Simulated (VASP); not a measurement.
Input of a VASP 6.6.1 run:

INCAR

```
ALGO = Normal
EDIFF = 1E-6
EDIFFG = -0.005
ENCUT = 600
GGA = PE
IBRION = 2
ISIF = 3
ISMEAR = -1
ISPIN = 2
LASPH = True
LCHARG = False
LMAXMIX = 6
LORBIT = 11
LREAL = False
LWAVE = False
MAGMOM = 7
NELM = 150
NSW = 60
PREC = Accurate
PSTRESS = 44.0
SIGMA = 0.1
```

The input KPOINTS:

```
k-points
0
Gamma
  14 14 14
```

POSCAR

```
Gd
1.0
   -1.9457068641      1.9457068641      1.9457068641
    1.9457068641     -1.9457068641      1.9457068641
    1.9457068641      1.9457068641     -1.9457068641
Gd
1
Direct
    0.0000000000      0.0000000000      0.0000000000
```

Potentials or basis: VASP PAW PBE potentials, release 64 (Gd).

Launch:

```console
$ cat potpaw_PBE.64/Gd/POTCAR > POTCAR
$ mpirun -np 1 vasp_std > vasp.out
```

Question: Predict the net moment.

Answer: 7.58 μB per cell.

Question: What does it give for the relaxed cell?

Answer: a = 3.383 Å, b = 3.383 Å, c = 3.383 Å, α = 109.47°, β = 109.47°, γ = 109.47°.

The path:
| step | energy change (eV) | largest force (eV/Å) | pressure (GPa) | volume (Å³) |
| --- | --- | --- | --- | --- |
| 1 | 0.0000 | 0.0000 | 4.57 | 29.46 |
| 2 | -0.0040 | 0.0000 | 5.35 | 29.60 |
| 3 | -0.0150 | 0.0000 | 3.92 | 29.99 |
| 4 | -0.0114 | 0.0000 | 3.99 | 29.86 |
| 5 | -0.0079 | 0.0000 | 3.45 | 29.73 |
| 6 | -0.0059 | 0.0000 | 4.67 | 29.66 |
| 7 | -0.0065 | 0.0000 | 4.85 | 29.68 |
| 8 | -0.0071 | 0.0000 | 5.05 | 29.70 |
| 9 | -0.0075 | 0.0000 | 4.66 | 29.71 |
| 10 | -0.0076 | 0.0000 | 4.61 | 29.72 |
| 11 | -0.0111 | 0.0000 | 4.29 | 29.85 |
| 12 | -0.0102 | 0.0000 | 3.98 | 29.81 |
| 13 | -0.0085 | 0.0000 | 4.49 | 29.75 |
| 14 | -0.0090 | 0.0000 | 4.71 | 29.77 |
| 15 | -0.0096 | 0.0000 | 4.56 | 29.79 |
| 16 | -0.0099 | 0.0000 | 4.42 | 29.80 |

Caveat: the cell is relaxed towards a set pressure, so the run minimises the enthalpy, not the energy; semilocal functionals describe open f shells poorly, which spoils levels, moments and volumes. The state reached can hang on the start; a lower one may exist.

The PBE cell relaxation behind this took 14 min (wall time) on one MPI rank of AMD EPYC 9R45 (Zen 5). The host was shared, so the time is rough.
